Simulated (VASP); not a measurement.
# H24CO11 in VASP: single point with PBE+D3(BJ)

Aim: the single point of H24CO11 with PBE+D3(BJ).

Program: VASP 6.6.1. These are calculated values, not measurements. Logs are shortened: lines on timing, memory, paths and dates and some standing lists are left out, and cuts for length are marked.

### 1 The cell of the first run

The cell holds a disordered packing, 36 atoms: a = 6.913 Å, b = 6.913 Å, c = 6.913 Å, α = 90.00°, β = 90.00°, γ = 90.00°.

### 2 Single point, PBE+D3(BJ)

Contents of INCAR:

```
PREC     = Accurate       # precision mode
ENCUT    = 520            # plane-wave cutoff, eV
EDIFF    = 1E-6           # SCF threshold, eV
ISMEAR   = -1             # smearing method
SIGMA    = 0.05           # smearing width, eV
LREAL    = Auto         
LASPH    = T              # aspherical terms in the spheres
NELM     = 120            # most SCF steps
ALGO     = Normal         # electronic algorithm
ISIF     = 2              # what is computed and relaxed
LWAVE    = F              # write WAVECAR
LCHARG   = T              # write CHGCAR
GGA      = PE             # functional
IVDW     = 12             # dispersion correction
LELF     = T              # ELF
LVHAR    = T            
NELECT   = 103.0        
NBANDS   = 71             # bands
GGA_COMPAT= F
```

Contents of KPOINTS:

```
Automatic mesh
0
Gamma
  1 1 1
```

Contents of POSCAR:

```
H24CO11
1.0
    6.9125170000      0.0000000000      0.0000000000
    0.0000000000      6.9125170000      0.0000000000
    0.0000000000      0.0000000000      6.9125170000
O H C
11 24 1
Direct
    0.4408958416      0.5221831643      0.2890842800
    0.8982835051      0.3521582659      0.7662621300
    0.6372063895      0.6985733272      0.6132064485
    0.9636431997      0.2909070603      0.2189795700
    0.2321006950      0.7406998059      0.6513257038
    0.6746601853      1.0284965664      0.0994427934
    0.2005637020      0.1283902810      0.5154273038
    0.1933883128      0.9244968222      0.0849762829
    0.8628260878      0.7089458153      0.9496974836
    0.7126203089      0.0793198773      0.4898505132
    0.2417932571      0.3448960777      0.9351731070
    0.3437387568      0.3948055390      0.3182053657
    0.5661902893      0.4297132289      0.3471673198
    0.9636721327      0.4969825029      0.7801933796
    0.9971910376      0.2686720336      0.7935604354
    0.6458573628      0.7234412588      0.4469283765
    0.5158757657      0.6464360232      0.6248519895
    1.0923951435      0.2467263372      0.1423793967
    0.8803160990      0.3535325844      0.1300539297
    0.1848530716      0.6914124045      0.5014237216
    0.1091353555      0.8518170733      0.6067254518
    0.6344866855      0.9507680053      0.2433267072
    0.6758319726      0.8895312663      0.0332585077
    0.2748058341      0.1398766904      0.3059232983
    0.1218080187      0.2468420692      0.5009752598
    0.1246434548      0.8917301759      0.2322164271
    0.2078548234      0.7073544991      0.0725784834
    0.8700014770      0.8123090330      0.7730179904
    0.9958022526      0.7321790312      0.9635419341
    0.8945656119     -0.0029222351      0.6220454865
    0.6678464588      0.1744227175      0.6019949029
    0.4291924345      0.0991679297      1.0346014339
    0.2832832093      0.5191596635      0.9003232831
    0.4930765451      0.2155076074      0.7629637656
    0.5245122724      0.3089323325      1.0283229683
    0.4341399811      0.2367010454      0.9372418180
```

Potentials or basis: VASP PAW PBE potentials, release 64 (O, H, C).

The run is started by

```console
$ cat potpaw_PBE.64/O/POTCAR potpaw_PBE.64/H/POTCAR potpaw_PBE.64/C/POTCAR > POTCAR
$ mpirun -np 1 vasp_gam > vasp.out
```

OUTCAR:

```text
PREC = Accurate
   ENCUT = 520
   EDIFF = 1E-6
   ISMEAR = -1
   LREAL = Auto
   LASPH = T
   NELM = 120
   ISIF = 2
   GGA = PE
   IVDW = 12
   NELECT = 103.0
 IVDW          = 12

 ion  position               nearest neighbor table
   1  0.441  0.522  0.289-  12 1.13  13 1.15
   2  0.898  0.352  0.766-  15 0.91  14 1.10
   3  0.637  0.699  0.613-  17 0.92  16 1.16
   4  0.964  0.291  0.219-  19 0.95  18 1.08
   5  0.232  0.741  0.651-  20 1.14  21 1.19
   6  0.675  0.028  0.099-  23 1.06  22 1.16
   7  0.201  0.128  0.515-  25 0.99
   8  0.193  0.924  0.085-  26 1.15
   9  0.863  0.709  0.950-  29 0.94  28 1.42
  10  0.713  0.079  0.490-  31 1.06
  11  0.242  0.345  0.935-  33 1.26  36 1.53
  12  0.344  0.395  0.318-   1 1.13
  13  0.566  0.430  0.347-   1 1.15
  14  0.964  0.497  0.780-   2 1.10
  15  0.997  0.269  0.794-   2 0.91
  16  0.646  0.723  0.447-   3 1.16
  17  0.516  0.646  0.625-   3 0.92
  18  0.092  0.247  0.142-   4 1.08
  19  0.880  0.354  0.130-   4 0.95
  20  0.185  0.691  0.501-   5 1.14
  21  0.109  0.852  0.607-   5 1.19
  22  0.634  0.951  0.243-   6 1.16
  23  0.676  0.890  0.033-   6 1.06
  24  0.275  0.140  0.306-
  25  0.122  0.247  0.501-   7 0.99
  26  0.125  0.892  0.232-   8 1.15
  27  0.208  0.707  0.073-
  28  0.870  0.812  0.773-   9 1.42
  29  0.996  0.732  0.964-   9 0.94
  30  0.895  0.997  0.622-
  31  0.668  0.174  0.602-  10 1.06
  32  0.429  0.099  0.035-  36 1.17
  33  0.283  0.519  0.900-  11 1.26
  34  0.493  0.216  0.763-  36 1.28
  35  0.525  0.309  0.028-  36 1.02
  36  0.434  0.237  0.937-  35 1.02  32 1.17  34 1.28  11 1.53

  LATTYP: Found a simple cubic cell.
 ALAT       =     6.9125170000

  Lattice vectors:

 A1 = (   6.9125170000,   0.0000000000,   0.0000000000)
 A2 = (   0.0000000000,   6.9125170000,   0.0000000000)
 A3 = (   0.0000000000,   0.0000000000,   6.9125170000)

Analysis of symmetry for initial positions (statically):
=====================================================================
 Subroutine PRICEL returns:
 Original cell was already a primitive cell.

 Routine SETGRP: Setting up the symmetry group for a
 simple cubic supercell.

 Subroutine GETGRP returns: Found  1 space group operations
 (whereof  1 operations were pure point group operations)
 out of a pool of 48 trial point group operations.

The static configuration has the point symmetry C_1 .

Analysis of symmetry for dynamics (positions and initial velocities):
=====================================================================
 Subroutine PRICEL returns:
 Original cell was already a primitive cell.

 Routine SETGRP: Setting up the symmetry group for a
 simple cubic supercell.

 Subroutine GETGRP returns: Found  1 space group operations
 (whereof  1 operations were pure point group operations)
 out of a pool of 48 trial point group operations.

The dynamic configuration has the point symmetry C_1 .

 Subroutine INISYM returns: Found  1 space group operations
 (whereof  1 operations are pure point group operations),
 and found     1 'primitive' translations

----------------------------------------------------------------------------------------

                                     Primitive cell

  volume of cell :     330.3000

  direct lattice vectors                    reciprocal lattice vectors
     6.912517000  0.000000000  0.000000000     0.144665105  0.000000000  0.000000000
     0.000000000  6.912517000  0.000000000     0.000000000  0.144665105  0.000000000
     0.000000000  0.000000000  6.912517000     0.000000000  0.000000000  0.144665105

  length of vectors
     6.912517000  6.912517000  6.912517000     0.144665105  0.144665105  0.144665105

  position of ions in fractional coordinates (direct lattice)
     0.440895842  0.522183164  0.289084280
     0.898283505  0.352158266  0.766262130
     0.637206390  0.698573327  0.613206449
     0.963643200  0.290907060  0.218979570
     0.232100695  0.740699806  0.651325704
     0.674660185  0.028496566  0.099442793
[... 28 lines left out ...]
     0.524512272  0.308932332  0.028322968
     0.434139981  0.236701045  0.937241818

  ion indices of the primitive-cell ions
   primitive index   ion index
                 1           1
                 2           2
                 3           3
                 4           4
                 5           5
                 6           6
[... 28 lines left out ...]
                35          35
                36          36

----------------------------------------------------------------------------------------

 KPOINTS: Automatic mesh

Automatic generation of k-mesh.
 Grid dimensions read from file:
 generate k-points for:    1    1    1

 Generating k-lattice:

  Cartesian coordinates                     Fractional coordinates (reciprocal lattice)
     0.144665105  0.000000000  0.000000000     1.000000000  0.000000000  0.000000000
     0.000000000  0.144665105  0.000000000     0.000000000  1.000000000  0.000000000
     0.000000000  0.000000000  0.144665105     0.000000000  0.000000000  1.000000000

  Length of vectors
     0.144665105  0.144665105  0.144665105

  Shift w.r.t. Gamma in fractional coordinates (k-lattice)
     0.000000000  0.000000000  0.000000000

 Subroutine IBZKPT returns following result:
 ===========================================

 Found      1 irreducible k-points:

 Following reciprocal coordinates:
            Coordinates               Weight
  0.000000  0.000000  0.000000      1.000000
   k-points           NKPTS =      1   k-points in BZ     NKDIM =      1   number of bands    NBANDS=     71
   number of dos      NEDOS =    301   number of ions     NIONS =     36
   total plane-waves  NPLWV = 157464
   dimension x,y,z NGX =    54 NGY =   54 NGZ =   54
   dimension x,y,z NGXF=   108 NGYF=  108 NGZF=  108
   ions per type =              11  24   1
   NGX,Y,Z   is equivalent  to a cutoff of  12.99, 12.99, 12.99 a.u.
   NGXF,Y,Z  is equivalent  to a cutoff of  25.97, 25.97, 25.97 a.u.
 SYSTEM =  unknown system
   PREC   = accura    normal or accurate (medium, high low for compatibility)
   ISTART =      0    job   : 0-new  1-cont  2-samecut
   ICHARG =      2    charge: 1-file 2-atom 10-const
   ISPIN  =      1    spin polarized calculation?
   LNONCOLLINEAR =      F non collinear calculations
   LSORBIT =      F    spin-orbit coupling
   LASPH  =      T    aspherical Exc in radial PAW
   ENCUT  =  520.0 eV  38.22 Ry    6.18 a.u.  12.85 12.85 12.85*2*pi/ulx,y,z
   NELM   =    120;   NELMIN=  2; NELMDL= -5     # of ELM steps
   EDIFF  = 0.1E-05   stopping-criterion for ELM
   LREAL  =      T    real-space projection
   EDIFFG = 0.1E-04   stopping-criterion for IOM
   NSW    =      0    number of steps for IOM
   IBRION =     -1    ionic relax: 0-MD 1-quasi-New 2-CG
   NFREE  =      0    steps in history (QN), initial steepest desc. (CG)
   ISIF   =      2    stress and relaxation
   ISYM   =      2    0-nonsym 1-usesym 2-fastsym
   POTIM  = 0.5000    time-step for ionic-motion
   TEBEG  =    0.0;   TEEND  =   0.0 temperature during run
   PSTRESS=    0.0 pullay stress
   NELECT =     103.0000    total number of electrons
   NUPDOWN=      -1.0000    fix difference up-down
   EMIN   =  10.00;   EMAX   =-10.00  energy-range for DOS
   EFERMI =   0.00;   METHOD = LEGACY
   ISMEAR =    -1;   SIGMA  =   0.05  broadening in eV -4-tet -1-fermi 0-gaus
   EFERMI_NEDOS =   21; number of points for ismear=-14 and -15
   IALGO  =     38    algorithm
   IMIX   =      4    mixing-type and parameters
     AMIX     =   0.40;   BMIX     =  1.00
     AMIX_MAG =   1.60;   BMIX_MAG =  1.00
  volume/ion in A,a.u.               =       9.18        61.92
  Fermi-wavevector in a.u.,A,eV,Ry     =   1.110157  2.097892 16.768478  1.232448
  Thomas-Fermi vector in A             =   2.246705
   LORBIT       =      0    0 simple, 1 ext, 2 COOP (PROOUT), +10 PAW based schemes
   GGA     = PE    functional components
   LHFCALC =     F    Hartree Fock is set to
   AEXX    =    0.0000 exact exchange contribution
   IVDW    =    12    specifies the selected vdW correction
   LEPSILON=     F    determine dielectric tensor
   LRPA    =     F    only Hartree local field effects (RPA)
 non-spin polarized calculation
  energy-cutoff  :      520.00
  volume of cell :      330.30
 maximum number of plane-waves:      4463
 NGX is ok and might be reduce to    50

 number of electron      94.0000000 magnetization

 number of electron     103.0000015 magnetization

 Free energy of the ion-electron system (eV)
  ---------------------------------------------------
  ext. energy  EPLUGINS =         0.00000000
  ---------------------------------------------------
  free energy    TOTEN  =      -149.75963888 eV

  energy without entropy =     -149.68691952  energy(sigma->0) =     -149.72327920

 E-fermi :   2.4147     XC(G=0):  -8.4272

 val. band max:        1.7747631426   @ k =   0.0000   0.0000   0.0000
 cond. band min:       2.4157987969   @ k =   0.0000   0.0000   0.0000
 fundamental gap:      0.6410356542
 Fermi energy:         2.4147376831

 k-point     1 :       0.0000    0.0000    0.0000
  band No.  band energies     occupation
      1     -22.8306      2.00000
      2     -21.8549      2.00000
      3     -21.4387      2.00000
      4     -20.7712      2.00000
      5     -20.6468      2.00000
      6     -20.4583      2.00000
[... 55 lines left out ...]
     62       5.2129      0.00000
     63       5.3670      0.00000
 [bands above 63 left out]

------------------------ aborting loop because EDIFF is reached ----------------------------------------

 Edisp (eV)   -1.58087

 E8    (eV) :    -0.3271

  FORCE on cell =-STRESS in cart. coord.  units (eV):
  Direction    XX          YY          ZZ          XY          YZ          ZX
  --------------------------------------------------------------------------------------
  -------------------------------------------------------------------------------------
  Total      46.78086    31.64354    31.34881     3.34934     2.80680     7.55331
  in kB     226.91864   153.49244   152.06280    16.24655    13.61486    36.63862
  external pressure =      177.49 kB  Pullay stress =        0.00 kB

 VOLUME and BASIS-vectors are now :
 -----------------------------------------------------------------------------
  energy-cutoff  :      520.00
  volume of cell :      330.30
      direct lattice vectors                 reciprocal lattice vectors
     6.912517000  0.000000000  0.000000000     0.144665105  0.000000000  0.000000000
     0.000000000  6.912517000  0.000000000     0.000000000  0.144665105  0.000000000
     0.000000000  0.000000000  6.912517000     0.000000000  0.000000000  0.144665105

 POSITION                                       TOTAL-FORCE (eV/Angst)
 -----------------------------------------------------------------------------------
      3.04770      3.60960      1.99830         1.611848     -3.583050      2.252936
      6.20940      2.43430      5.29680        -1.691454      5.278161     -0.323590
      4.40470      4.82890      4.23880         2.672001      0.768806     -0.910562
      6.66120      2.01090      1.51370         1.983787     -0.926859     -0.144387
      1.60440      5.12010      4.50230        -1.840086      0.897768     -2.324160
      4.66360      0.19698      0.68740         0.052501     -4.101394      0.602427
[... 28 lines left out ...]
      3.62570      2.13550      0.19578         2.059580      2.184758      0.868993
      3.00100      1.63620      6.47870        -2.970045     -1.947238     -2.403078
 -----------------------------------------------------------------------------------
    total drift:                               -0.002394     -0.000311     -0.005543

  FREE ENERGIE OF THE ION-ELECTRON SYSTEM (eV)
  ---------------------------------------------------
  free  energy   TOTEN  =      -151.3405044636 eV

  energy  without entropy=     -151.2677851020  energy(sigma->0) =     -151.30414478
```

It took 50 s on 1 thread of Intel Xeon 8481C, shared host; peak memory 0.36 GiB.

What came out:

```
Free energy                : -151.3405 eV
Largest force              : 5.552 eV/Å
Dispersion energy per atom : -0.044 eV
```

Forces in eV/Å, atoms in the order of the input:
```
O    1.612 -3.583  2.253
O   -1.691  5.278 -0.324
O    2.672  0.769 -0.911
O    1.984 -0.927 -0.144
O   -1.840  0.898 -2.324
O    0.053 -4.101  0.602
O   -0.847  0.477  1.738
O   -1.748 -0.634  2.316
O   -2.186 -1.038 -1.399
O   -1.593  2.536  1.442
O    1.660 -1.579 -0.997
H    0.465  0.609 -0.996
H   -1.821  2.137 -1.219
H   -1.689 -2.648  0.058
H    3.102 -2.382  0.561
H    0.395  0.344  0.849
H   -3.508 -1.072  0.289
H   -1.132  0.579  1.162
H   -0.776  0.646 -0.969
H    0.299 -0.313  0.697
H    0.948 -0.658  1.712
H    0.851  0.840 -0.826
H    0.597  2.103  0.498
H    1.163  1.655 -0.933
H    0.380 -0.611 -0.187
H    1.190  0.518 -2.447
H    0.728 -0.784 -1.629
H    0.514  1.383 -0.503
H    2.553  0.551  0.952
H    0.338 -1.806  1.541
H    0.743 -1.687 -1.976
H   -0.898  1.407 -1.843
H   -0.762  0.636  1.731
H   -0.845  0.222  2.759
H    2.060  2.185  0.869
C   -2.970 -1.947 -2.403
```

Caveat: the k points lie up to 0.91 Å⁻¹ apart, too coarse for converged energies and pressures of a metal; the cell carries a net charge on a neutralising background, which shifts energy and pressure; the cell is charged against a uniform background, so pressure and absolute levels hang on convention; an odd number of electrons without spin polarisation forces a metal; a magnetic or distorted state may lie lower.
